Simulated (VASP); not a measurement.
# RaTe in VASP: a series of runs

RaTe is run at these levels: PBE, r2SCAN; tasks: single point.

Program: VASP 6.6.1. These are calculated values, not measurements. Logs are shortened: lines on timing, memory, paths and dates and some standing lists are left out, and cuts for length are marked.

## 1. The cell of the first run

The structure is cubic, space group Fm-3m (No. 225). Conventional cell: a = 7.543 Å, b = 7.543 Å, c = 7.543 Å, α = 90.00°, β = 90.00°, γ = 90.00°. Within 5.0 Å of Ra (site symmetry m-3m) lie 6 Te at 3.77 Å. Within 5.0 Å of Te (site symmetry m-3m) lie 6 Ra at 3.77 Å.

## 2. Single point, PBE

Contents of INCAR:

```
SYSTEM = RaTe
ALGO = Fast
EDIFF = 1E-6
ENCUT = 520
GGA = PE
ISIF = 2
ISMEAR = 0
LASPH = .TRUE.
LCHARG = .FALSE.
LREAL = .FALSE.
LWAVE = .FALSE.
NBANDS = 15
NELM = 100
PREC = Accurate
SIGMA = 0.05
```

Contents of KPOINTS:

```
k-points
0
G
  6 6 6
  0 0 0
```

Contents of POSCAR:

```
RaTe
1.0
    0.0000000000      3.7716823914      3.7716823914
    3.7716823914      0.0000000000      3.7716823914
    3.7716823914      3.7716823914      0.0000000000
Ra Te
1 1
Direct
    0.5000000000      0.5000000000      0.5000000000
    0.0000000000      0.0000000000      0.0000000000
```

Potentials or basis: VASP PAW PBE potentials, release 64 (Ra_sv, Te).

The run is started by

```
$ cat potpaw_PBE.64/Ra_sv/POTCAR potpaw_PBE.64/Te/POTCAR > POTCAR
$ mpirun -np 1 vasp_std > vasp.out
```

OUTCAR:

```text
SYSTEM = RaTe
   EDIFF = 1E-6
   ENCUT = 520
   GGA = PE
   ISIF = 2
   ISMEAR = 0
   LASPH = .TRUE.
   LREAL = .FALSE.
   NELM = 100
   PREC = Accurate

 ion  position               nearest neighbor table
   1  0.500  0.500  0.500-
   2  0.000  0.000  0.000-

  LATTYP: Found a face centered cubic cell.
 ALAT       =     7.5433647828

  Lattice vectors:

 A1 = (   0.0000000000,   3.7716823914,   3.7716823914)
 A2 = (   3.7716823914,   0.0000000000,   3.7716823914)
 A3 = (   3.7716823914,   3.7716823914,   0.0000000000)

Analysis of symmetry for initial positions (statically):
=====================================================================
 Subroutine PRICEL returns:
 Original cell was already a primitive cell.

 Routine SETGRP: Setting up the symmetry group for a
 face centered cubic supercell.

 Subroutine GETGRP returns: Found 48 space group operations
 (whereof 48 operations were pure point group operations)
 out of a pool of 48 trial point group operations.

The static configuration has the point symmetry O_h .

Analysis of symmetry for dynamics (positions and initial velocities):
=====================================================================
 Subroutine PRICEL returns:
 Original cell was already a primitive cell.

 Routine SETGRP: Setting up the symmetry group for a
 face centered cubic supercell.

 Subroutine GETGRP returns: Found 48 space group operations
 (whereof 48 operations were pure point group operations)
 out of a pool of 48 trial point group operations.

The dynamic configuration has the point symmetry O_h .

 Subroutine INISYM returns: Found 48 space group operations
 (whereof 48 operations are pure point group operations),
 and found     1 'primitive' translations

----------------------------------------------------------------------------------------

                                     Primitive cell

  volume of cell :     107.3088

  direct lattice vectors                    reciprocal lattice vectors
     0.000000000  3.771682391  3.771682391    -0.132566836  0.132566836  0.132566836
     3.771682391  0.000000000  3.771682391     0.132566836 -0.132566836  0.132566836
     3.771682391  3.771682391  0.000000000     0.132566836  0.132566836 -0.132566836

  length of vectors
     5.333964391  5.333964391  5.333964391     0.229612495  0.229612495  0.229612495

  position of ions in fractional coordinates (direct lattice)
     0.500000000  0.500000000  0.500000000
     0.000000000  0.000000000  0.000000000

  ion indices of the primitive-cell ions
   primitive index   ion index
                 1           1
                 2           2

----------------------------------------------------------------------------------------

 KPOINTS: k-points

Automatic generation of k-mesh.
 Grid dimensions read from file:
 generate k-points for:    6    6    6

 Generating k-lattice:

  Cartesian coordinates                     Fractional coordinates (reciprocal lattice)
    -0.022094473  0.022094473  0.022094473     0.166666667  0.000000000  0.000000000
     0.022094473 -0.022094473  0.022094473     0.000000000  0.166666667  0.000000000
     0.022094473  0.022094473 -0.022094473     0.000000000  0.000000000  0.166666667

  Length of vectors
     0.038268749  0.038268749  0.038268749

  Shift w.r.t. Gamma in fractional coordinates (k-lattice)
     0.000000000  0.000000000  0.000000000

 Subroutine IBZKPT returns following result:
 ===========================================

 Found     16 irreducible k-points:

 Following reciprocal coordinates:
            Coordinates               Weight
  0.000000  0.000000  0.000000      1.000000
  0.166667  0.000000  0.000000      8.000000
  0.333333  0.000000  0.000000      8.000000
  0.500000  0.000000  0.000000      4.000000
  0.166667  0.166667  0.000000      6.000000
  0.333333  0.166667  0.000000     24.000000
[... 8 lines left out ...]
 -0.333333  0.333333  0.166667     24.000000
 -0.333333  0.500000  0.166667     12.000000
   k-points           NKPTS =     16   k-points in BZ     NKDIM =     16   number of bands    NBANDS=     15
   number of dos      NEDOS =    301   number of ions     NIONS =      2
   total plane-waves  NPLWV =  64000
   dimension x,y,z NGX =    40 NGY =   40 NGZ =   40
   dimension x,y,z NGXF=    80 NGYF=   80 NGZF=   80
   ions per type =               1   1
   NGX,Y,Z   is equivalent  to a cutoff of  12.47, 12.47, 12.47 a.u.
   NGXF,Y,Z  is equivalent  to a cutoff of  24.93, 24.93, 24.93 a.u.
 SYSTEM =  RaTe
   PREC   = accura    normal or accurate (medium, high low for compatibility)
   ISTART =      0    job   : 0-new  1-cont  2-samecut
   ICHARG =      2    charge: 1-file 2-atom 10-const
   ISPIN  =      1    spin polarized calculation?
   LNONCOLLINEAR =      F non collinear calculations
   LSORBIT =      F    spin-orbit coupling
   LASPH  =      T    aspherical Exc in radial PAW
   ENCUT  =  520.0 eV  38.22 Ry    6.18 a.u.   9.92  9.92  9.92*2*pi/ulx,y,z
   NELM   =    100;   NELMIN=  2; NELMDL= -5     # of ELM steps
   EDIFF  = 0.1E-05   stopping-criterion for ELM
   LREAL  =      F    real-space projection
   EDIFFG = 0.1E-04   stopping-criterion for IOM
   NSW    =      0    number of steps for IOM
   IBRION =     -1    ionic relax: 0-MD 1-quasi-New 2-CG
   NFREE  =      0    steps in history (QN), initial steepest desc. (CG)
   ISIF   =      2    stress and relaxation
   ISYM   =      2    0-nonsym 1-usesym 2-fastsym
   POTIM  = 0.5000    time-step for ionic-motion
   TEBEG  =    0.0;   TEEND  =   0.0 temperature during run
   PSTRESS=    0.0 pullay stress
   NELECT =      16.0000    total number of electrons
   NUPDOWN=      -1.0000    fix difference up-down
   EMIN   =  10.00;   EMAX   =-10.00  energy-range for DOS
   EFERMI =   0.00;   METHOD = LEGACY
   ISMEAR =     0;   SIGMA  =   0.05  broadening in eV -4-tet -1-fermi 0-gaus
   EFERMI_NEDOS =   21; number of points for ismear=-14 and -15
   IALGO  =     68    algorithm
   IMIX   =      4    mixing-type and parameters
     AMIX     =   0.40;   BMIX     =  1.00
     AMIX_MAG =   1.60;   BMIX_MAG =  1.00
  volume/ion in A,a.u.               =      53.65       362.08
  Fermi-wavevector in a.u.,A,eV,Ry     =   0.868100  1.640471 10.253316  0.753597
  Thomas-Fermi vector in A             =   1.986730
   LORBIT       =      0    0 simple, 1 ext, 2 COOP (PROOUT), +10 PAW based schemes
   GGA     = PE    functional components
   LHFCALC =     F    Hartree Fock is set to
   AEXX    =    0.0000 exact exchange contribution
   IVDW    =     0    specifies the selected vdW correction
   LEPSILON=     F    determine dielectric tensor
   LRPA    =     F    only Hartree local field effects (RPA)
 non-spin polarized calculation
 RMM-DIIS sequential band-by-band and
 Gauss-broadening in eV      SIGMA  =   0.05
  energy-cutoff  :      520.00
  volume of cell :      107.31
 maximum number of plane-waves:      2902
   NGX = 19   NGY = 19   NGZ = 19

 number of electron      16.0000001 magnetization

 Free energy of the ion-electron system (eV)
  ---------------------------------------------------
  ext. energy  EPLUGINS =         0.00000000
  ---------------------------------------------------
  free energy    TOTEN  =        -7.76585267 eV

  energy without entropy =       -7.76585267  energy(sigma->0) =       -7.76585267

 E-fermi :   2.0583     XC(G=0):  -7.6525

 val. band max:        1.8442154124   @ k =   0.0000   0.0000   0.0000
 cond. band min:       3.7934624053   @ k =   0.0000   0.0000   0.0000
 fundamental gap:      1.9492469929
 Fermi energy:         2.0582816595

 k-point     1 :       0.0000    0.0000    0.0000
  band No.  band energies     occupation
      1     -27.3968      2.00000
      2      -9.0443      2.00000
      3      -9.0443      2.00000
      4      -9.0443      2.00000
      5      -7.2578      2.00000
      6       1.8442      2.00000
      7       1.8442      2.00000
      8       1.8442      2.00000
      9       3.7935      0.00000
     10       5.1735      0.00000
     11       5.1735      0.00000
     12       5.1735      0.00000
     13       5.7912      0.00000
     14       5.7912      0.00000
     15       7.9527      0.00000

 k-point     2 :       0.1667    0.0000    0.0000
  band No.  band energies     occupation
      1     -27.3960      2.00000
      2      -9.1439      2.00000
      3      -9.0469      2.00000
      4      -9.0469      2.00000
      5      -7.1134      2.00000
      6       1.1809      2.00000
      7       1.6220      2.00000
      8       1.6220      2.00000
      9       4.6029      0.00000
     10       5.3185      0.00000
     11       5.4555      0.00000
     12       5.4555      0.00000
     13       6.3379      0.00000
     14       6.3379      0.00000
     15       8.6459      0.00000

 k-point     3 :       0.3333    0.0000    0.0000
  band No.  band energies     occupation
      1     -27.3944      2.00000
      2      -9.3111      2.00000
      3      -9.0522      2.00000
      4      -9.0522      2.00000
      5      -6.8522      2.00000
      6       0.3866      2.00000
      7       1.2687      2.00000
      8       1.2687      2.00000
      9       5.2688      0.00000
     10       6.2179      0.00000
     11       6.2179      0.00000
     12       6.4956      0.00000
     13       7.6207      0.00000
     14       7.6207      0.00000
     15       8.7635      0.00000
[... 199 lines left out ...]
 k-point    15 :      -0.3333    0.3333    0.1667
  band No.  band energies     occupation
      1     -27.3928      2.00000
      2      -9.2577      2.00000
      3      -9.1272      2.00000
      4      -9.0935      2.00000
      5      -6.9035      2.00000
      6       0.6458      2.00000
      7       1.2184      2.00000
      8       1.2360      2.00000
      9       5.5395      0.00000
     10       5.6449      0.00000
     11       6.6275      0.00000
     12       7.0674      0.00000
     13       7.5211      0.00000
     14       8.7243      0.00000
     15       9.1473      0.00000

 k-point    16 :      -0.3333    0.5000    0.1667
  band No.  band energies     occupation
      1     -27.3925      2.00000
      2      -9.1732      2.00000
      3      -9.1540      2.00000
      4      -9.1281      2.00000
      5      -7.0000      2.00000
      6       1.0433      2.00000
      7       1.1610      2.00000
      8       1.3840      2.00000
      9       4.6835      0.00000
     10       6.0104      0.00000
     11       6.3982      0.00000
     12       6.9951      0.00000
     13       7.8597      0.00000
     14       7.9155      0.00000
     15       9.0620      0.00000

------------------------ aborting loop because EDIFF is reached ----------------------------------------

  FORCE on cell =-STRESS in cart. coord.  units (eV):
  Direction    XX          YY          ZZ          XY          YZ          ZX
  --------------------------------------------------------------------------------------
  -------------------------------------------------------------------------------------
  Total       -1.5516974     -1.5516974     -1.5516974     -0.0000000      0.0000000     -0.0000000
  in kB      -23.1676656    -23.1676656    -23.1676656     -0.0000000      0.0000000     -0.0000000
  external PRESSURE =     -23.1676656 kB  Pullay stress =       0.0000000 kB

 VOLUME and BASIS-vectors are now :
 -----------------------------------------------------------------------------
  energy-cutoff  :      520.00
  volume of cell :      107.31
      direct lattice vectors                 reciprocal lattice vectors
     0.000000000  3.771682391  3.771682391    -0.132566836  0.132566836  0.132566836
     3.771682391  0.000000000  3.771682391     0.132566836 -0.132566836  0.132566836
     3.771682391  3.771682391  0.000000000     0.132566836  0.132566836 -0.132566836

 POSITION                                       TOTAL-FORCE (eV/Angst)
 -----------------------------------------------------------------------------------
      3.77168      3.77168      3.77168        -0.000000      0.000000     -0.000000
      0.00000      0.00000      0.00000         0.000000      0.000000      0.000000
 -----------------------------------------------------------------------------------
    total drift:                                0.000000     -0.000000      0.000000

  FREE ENERGIE OF THE ION-ELECTRON SYSTEM (eV)
  ---------------------------------------------------
  free  energy   TOTEN  =        -7.7658526749 eV

  energy  without entropy=       -7.7658526749  energy(sigma->0) =       -7.76585267
```

It took 25 s on 1 thread of Intel Xeon Platinum 8559C (Emerald Rapids), shared host; peak memory 0.26 GiB.

Results:

```yaml
Free_energy: -7.7659 eV
Pressure: -2.3 GPa
Band_gap_on_the_k_mesh: 1.95 eV
```

Caveat: spin-orbit coupling is left out, which moves the levels of the heavy elements. A k mesh can miss the band edges.

## 3. Single point, r2SCAN

This run uses another cell than the first one, of 47.95 Å³/atom.

Contents of POSCAR:

```
RaTe
1.0
    0.0000000000      3.6329263902      3.6329263902
    3.6329263902      0.0000000000      3.6329263902
    3.6329263902      3.6329263902      0.0000000000
Ra Te
1 1
Direct
    0.5000000000      0.5000000000      0.5000000000
    0.0000000000      0.0000000000      0.0000000000
```

Contents of INCAR.step1:

```
SYSTEM = RaTe
PREC = Accurate
ENCUT = 520
ISMEAR = 0
SIGMA = 0.05
LREAL = .FALSE.
LASPH = .TRUE.
NELM = 100
NBANDS = 15
GGA = PE
ALGO = Normal
EDIFF = 1E-4
LWAVE = .TRUE.
LCHARG = .FALSE.
```

Contents of INCAR.step2:

```
SYSTEM = RaTe
PREC = Accurate
ENCUT = 520
EDIFF = 1E-6
ISMEAR = 0
SIGMA = 0.05
LREAL = .FALSE.
LASPH = .TRUE.
NELM = 100
ALGO = Normal
ISIF = 2
LWAVE = .FALSE.
LCHARG = .TRUE.
METAGGA = R2SCAN
LMIXTAU = .TRUE.
LELF = .TRUE.
LVHAR = .TRUE.
NBANDS = 15
ISTART = 1
```

Contents of KPOINTS:

```
regular mesh
0
G
  6 6 6
  0 0 0
```

Potentials or basis: VASP PAW PBE potentials, release 64 (Ra_sv, Te).

The run is started by

```
$ cat potpaw_PBE.64/Ra_sv/POTCAR potpaw_PBE.64/Te/POTCAR > POTCAR
$ cp INCAR.step1 INCAR
$ mpirun -np 1 vasp_std > vasp.out
$ cp INCAR.step2 INCAR
$ mpirun -np 1 vasp_std > vasp.out
```

OUTCAR:

```text
SYSTEM = RaTe
   PREC = Accurate
   ENCUT = 520
   EDIFF = 1E-6
   ISMEAR = 0
   LREAL = .FALSE.
   LASPH = .TRUE.
   NELM = 100
   ISIF = 2
   METAGGA = R2SCAN
   ISTART = 1

 ion  position               nearest neighbor table
   1  0.500  0.500  0.500-   2 3.63   2 3.63   2 3.63   2 3.63   2 3.63   2 3.63
   2  0.000  0.000  0.000-   1 3.63   1 3.63   1 3.63   1 3.63   1 3.63   1 3.63

  LATTYP: Found a face centered cubic cell.
 ALAT       =     7.2658527804

  Lattice vectors:

 A1 = (   0.0000000000,   3.6329263902,   3.6329263902)
 A2 = (   3.6329263902,   0.0000000000,   3.6329263902)
 A3 = (   3.6329263902,   3.6329263902,   0.0000000000)

Analysis of symmetry for initial positions (statically):
=====================================================================
 Subroutine PRICEL returns:
 Original cell was already a primitive cell.

 Routine SETGRP: Setting up the symmetry group for a
 face centered cubic supercell.

 Subroutine GETGRP returns: Found 48 space group operations
 (whereof 48 operations were pure point group operations)
 out of a pool of 48 trial point group operations.

The static configuration has the point symmetry O_h .

Analysis of symmetry for dynamics (positions and initial velocities):
=====================================================================
 Subroutine PRICEL returns:
 Original cell was already a primitive cell.

 Routine SETGRP: Setting up the symmetry group for a
 face centered cubic supercell.

 Subroutine GETGRP returns: Found 48 space group operations
 (whereof 48 operations were pure point group operations)
 out of a pool of 48 trial point group operations.

The dynamic configuration has the point symmetry O_h .

 Subroutine INISYM returns: Found 48 space group operations
 (whereof 48 operations are pure point group operations),
 and found     1 'primitive' translations

----------------------------------------------------------------------------------------

                                     Primitive cell

  volume of cell :      95.8958
[... 110 lines left out ...]
   LRPA    =     F    only Hartree local field effects (RPA)
 non-spin polarized calculation
 Gauss-broadening in eV      SIGMA  =   0.05
  energy-cutoff  :      520.00
  volume of cell :       95.90
 maximum number of plane-waves:      2637
 NGX is ok and might be reduce to    40
   NGX = 19   NGY = 19   NGZ = 19

 number of electron      16.0000000 magnetization

 Free energy of the ion-electron system (eV)
  ---------------------------------------------------
  ext. energy  EPLUGINS =         0.00000000
  ---------------------------------------------------
  free energy    TOTEN  =       -93.89150725 eV

  energy without entropy =      -93.89150725  energy(sigma->0) =      -93.89150725

 E-fermi :   2.5016     XC(G=0):  -8.4737

 val. band max:        2.2890980830   @ k =   0.0000   0.0000   0.0000
 cond. band min:       4.5376452188   @ k =   0.5000   0.5000   0.0000
 fundamental gap:      2.2485471358
 Fermi energy:         2.5016177584

 k-point     1 :       0.0000    0.0000    0.0000
  band No.  band energies     occupation
      1     -27.3192      2.00000
      2      -8.5985      2.00000
      3      -8.5985      2.00000
      4      -8.5985      2.00000
      5      -7.2657      2.00000
      6       2.2891      2.00000
      7       2.2891      2.00000
      8       2.2891      2.00000
      9       5.2463      0.00000
     10       6.0526      0.00000
     11       6.0526      0.00000
     12       6.0526      0.00000
     13       6.8810      0.00000
     14       6.8810      0.00000
[... 257 lines left out ...]
      2      -8.8154      2.00000
      3      -8.8090      2.00000
      4      -8.7351      2.00000
      5      -6.8483      2.00000
      6       1.3850      2.00000
      7       1.5994      2.00000
      8       1.8206      2.00000
      9       5.4596      0.00000
     10       7.4904      0.00000
     11       7.5228      0.00000
     12       8.5758      0.00000
     13       9.4193      0.00000
     14       9.5123      0.00000
     15      10.5295      0.00000

------------------------ aborting loop because EDIFF is reached ----------------------------------------

  FORCE on cell =-STRESS in cart. coord.  units (eV):
  Direction    XX          YY          ZZ          XY          YZ          ZX
  --------------------------------------------------------------------------------------
  -------------------------------------------------------------------------------------
  Total       -0.0049351     -0.0049351     -0.0049351      0.0000000      0.0000000      0.0000000
  in kB       -0.0824535     -0.0824535     -0.0824535      0.0000000      0.0000000      0.0000000
  external PRESSURE =      -0.0824535 kB  Pullay stress =       0.0000000 kB

 VOLUME and BASIS-vectors are now :
 -----------------------------------------------------------------------------
  energy-cutoff  :      520.00
  volume of cell :       95.90
      direct lattice vectors                 reciprocal lattice vectors
     0.000000000  3.632926390  3.632926390    -0.137630094  0.137630094  0.137630094
     3.632926390  0.000000000  3.632926390     0.137630094 -0.137630094  0.137630094
     3.632926390  3.632926390  0.000000000     0.137630094  0.137630094 -0.137630094

 POSITION                                       TOTAL-FORCE (eV/Angst)
 -----------------------------------------------------------------------------------
      3.63293      3.63293      3.63293        -0.000000      0.000000      0.000000
      0.00000      0.00000      0.00000         0.000000     -0.000000      0.000000
 -----------------------------------------------------------------------------------
    total drift:                                0.000000     -0.000000      0.000000

  FREE ENERGIE OF THE ION-ELECTRON SYSTEM (eV)
  ---------------------------------------------------
  free  energy   TOTEN  =       -93.8915072504 eV

  energy  without entropy=      -93.8915072504  energy(sigma->0) =      -93.89150725
```

It took 74 s on 1 thread of Intel Xeon Platinum 8559C (Emerald Rapids), shared host; peak memory 0.28 GiB.

What came out:

- Free energy: -93.8915 eV
- Pressure: 0.0 GPa
- Band gap on the k mesh: 2.25 eV (least direct gap 2.47 eV)

Caveat: the PAW data sets were made with another functional, which shifts forces and pressure a little; spin-orbit coupling is left out, which moves the levels of the heavy elements. A k mesh can miss the band edges.

(Part 1 of 2 ends here.)
